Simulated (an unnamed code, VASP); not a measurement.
**LiH: VASP beside the unnamed code**

File POSCAR:

```
LiH
1.0
    0.0000000000      2.0330397637      1.9934559256
    2.0330397637      0.0000000000      1.9934559256
    2.0330397637      2.0330397637      0.0000000000
Li H
1 1
Direct
    0.0000000000      0.0000000000      0.0000000000
    0.5000000000      0.5000000000      0.5000000000
```

INCAR.step1

```
SYSTEM = LiH
PREC = Accurate ; ENCUT = 520
EDIFF = 1E-5 ; ISMEAR = 0
SIGMA = 0.01 ; LREAL = .FALSE.
LASPH = .TRUE. ; NELM = 100
ALGO = Normal ; ISIF = 2
LWAVE = .TRUE. ; GGA = PE
NBANDS = 9
```

File INCAR.step2:

```
SYSTEM = LiH
PREC = Accurate ; ENCUT = 520
EDIFF = 1E-7 ; ISMEAR = 0
SIGMA = 0.01 ; LREAL = .FALSE.
LASPH = .TRUE. ; NELM = 100
ALGO = Normal ; ISIF = 2
LWAVE = .FALSE. ; LCHARG = .TRUE.
GGA = PE ; LHFCALC = .TRUE.
HFSCREEN = 0.2079 ; PRECFOCK = Normal
LELF = .TRUE. ; LVHAR = .TRUE.
ISTART = 1 ; NBANDS = 9
```

KPOINTS

```
regular mesh
0
G
  8 8 8
  0 0 0
```

Input for the unnamed code:

```yaml
crystal:
  lattice:
    - [0.0, 2.0330397637, 1.9934559256]
    - [2.0330397637, 0.0, 1.9934559256]
    - [2.0330397637, 2.0330397637, 0.0]
  atoms:
    - { symbol: Li, position: [0.0, 0.0, 0.0] }
    - { symbol: H, position: [0.5, 0.5, 0.5] }
kpoints:
  mp_grid: { grid: [8, 8, 8] }
  band_path:
    path:
      - [0.0, 0.0, 0.0]
      - [0.5, 0.0, 0.5]
      - [0.625, 0.25, 0.625]
      - [0.375, 0.375, 0.75]
      - [0.5, 0.5, 0.5]
      - [0.5, 0.25, 0.75]
      - [0.5, 0.5, 0.0]
      - [0.0, 0.5, 0.5]
    npoints: 1
hamiltonian:
  xc: hse06
scf:
  occupations: { method: fixed }
  n_extra_bands: 4
output:
  forces: true
  stress: true
  eigenvalues: true
```

Change from the starting cell: epitaxial_xy strain +1.5%.

Alike in both runs: task single point; functional HSE06; k mesh 8 × 8 × 8; no spin polarisation.

```csv
,VASP,unnamed code
version,VASP 6.6.1,unnamed code
potentials or method,"VASP PAW PBE potentials, release 64 (Li_sv, H)","plane waves, PAW"
plane-wave cutoff (eV),520,420
occupations,"gaussian, width 0.01 eV",fixed
valence electrons in the cell,4,4
```

|  | VASP | unnamed code | unnamed code less VASP |
| --- | --- | --- | --- |
| gap on the k mesh at the Fermi level (eV) | 3.79 | 3.79 | +0.003 |

The unnamed code's warnings: stress exchange threshold loose, stress scf threshold loose.

Noted on VASP's run: the cutoff is under 1.25 times that of the potentials, so the pressure is a little rough.

How long it took:

|  | VASP | unnamed code |
| --- | --- | --- |
| wall time | not given | 10 s |
| run on | 1 core | 4 threads |
| processor | Intel Xeon Platinum 8259CL (Skylake/Cascade Lake) | Arm Neoverse V1 |
| launch command | `mpirun -np 1 vasp_std > vasp.out` | `dft run input.yaml --threads 4 --pin off --max-ram 4608MiB --backend cpu --events-out ev --progress --plain --runs-dir out` |

Each run was timed once on a shared host, so it is rough. A run may also have computed things that aren't shown. The unnamed code was a development build. These times show the scale of the cost.
